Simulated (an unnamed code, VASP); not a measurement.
**Two plane-wave programs on CeO2**

```xyz
3
Lattice="1.9316 1.1152 3.1555 -1.9316 1.1152 3.1555 0.0000 -2.2304 3.1555" Properties=species:S:1:pos:R:3 pbc="T T T"
Ce    0.0000    0.0000    0.0000
O     0.0000    0.0000    2.3666
O     0.0000    0.0000    7.1000
```

Alike in both runs: task single point; functional revPBE; k mesh 10 × 10 × 10; occupations gaussian, width 0.05 eV; no spin polarisation.

|  | VASP | unnamed code |
| --- | --- | --- |
| version | VASP 6.6.1 | unnamed code |
| potentials or method | VASP PAW PBE potentials, release 64 (Ce, O) | scalar-relativistic, plane waves, PAW |
| plane-wave cutoff (eV) | 520 | 420 |
| valence electrons in the cell | 24 | 24 |

|  | VASP | unnamed code | unnamed code less VASP |
| --- | --- | --- | --- |
| pressure (GPa) | 2.8 | 2.8 | +0.05 |

VASP's potentials were made for PBE, not for revPBE. With one functional, cell and mesh, what is left measures potentials, basis and numerics.

Spin-orbit coupling is off throughout.

Time and hardware:

|  | VASP | unnamed code |
| --- | --- | --- |
| wall time | not given | 2.2 s |
| run on | 1 core | 2 threads |
| processor | AMD EPYC 9R45 (Zen 5) | Arm Neoverse V2 |
| launch command | `mpirun -np 1 vasp_std > vasp.out` | `dft run input.yaml --threads 2 --pin off --max-ram 2662MiB --backend cpu --events-out ev --progress --plain --runs-dir out` |

Each time is that of a single run on a shared host, so it is rough. A time includes anything else that the run computed. The unnamed code was a development build.
